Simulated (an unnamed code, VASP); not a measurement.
## CsZn2Se6: VASP beside the unnamed code

```
CELL_PARAMETERS angstrom
7.96723 0.00000 0.00000
0.00000 7.96723 0.00000
0.00000 0.00000 4.79003
ATOMIC_POSITIONS crystal
Cs 0.50000 0.50000 0.50000
Zn 0.00000 0.50000 0.00000
Zn 0.50000 0.00000 0.00000
Se 0.00000 0.50000 0.50000
Se 0.50000 0.00000 0.50000
Se 0.15332 0.84668 0.00000
Se 0.84668 0.15332 0.00000
Se 0.15332 0.15332 0.00000
Se 0.84668 0.84668 0.00000
```

Change from the starting cell: ordered vacancies on the A sites of perovskite (P4/mmm, No. 123).

Alike in both runs: functional PBE; k mesh 6 × 6 × 8; occupations gaussian, width 0.1 eV; no spin polarisation.

The unnamed code relaxed the structure, and its values are those at the end. VASP's run is a single point on that final structure, the one shown.

|  | VASP | unnamed code |
| --- | --- | --- |
| version | VASP 6.6.1 | unnamed code |
| potentials or method | VASP PAW PBE potentials, release 64 (Cs_sv, Zn, Se) | scalar-relativistic, plane waves, PAW |
| plane-wave cutoff (eV) | 520 | 420 |
| valence electrons in the cell | 69 | 129 |

The unnamed code gave:

- gap on the k mesh at the Fermi level (eV): none
- pressure (GPa): 0.0
- rms of the force components (eV/Å): 0.001

**Question.** Estimate VASP's values.

**Answer.** gap on the k mesh at the Fermi level (eV): none; pressure (GPa): 0.1; rms of the force components (eV/Å): 0.006.

A gap of «none» marks a metal or a gap that the smearing closes. VASP's potentials hold 69 valence electrons a cell and the unnamed code's 129, so a difference there can come from the potentials and not from the codes.

Neither program's run includes spin-orbit coupling.

Run times:

- unnamed code: 48 min of wall time on 1 thread of an Arm Neoverse N1, started by `dft run input.yaml --threads 1 --pin off --max-ram 2560MiB --backend cpu --events-out ev --progress --plain --runs-dir out`.

Each run was timed once on a host shared with other jobs, which can slow it. The unnamed code's time covers its whole relaxation, of 13 steps. The unnamed code was a development build.
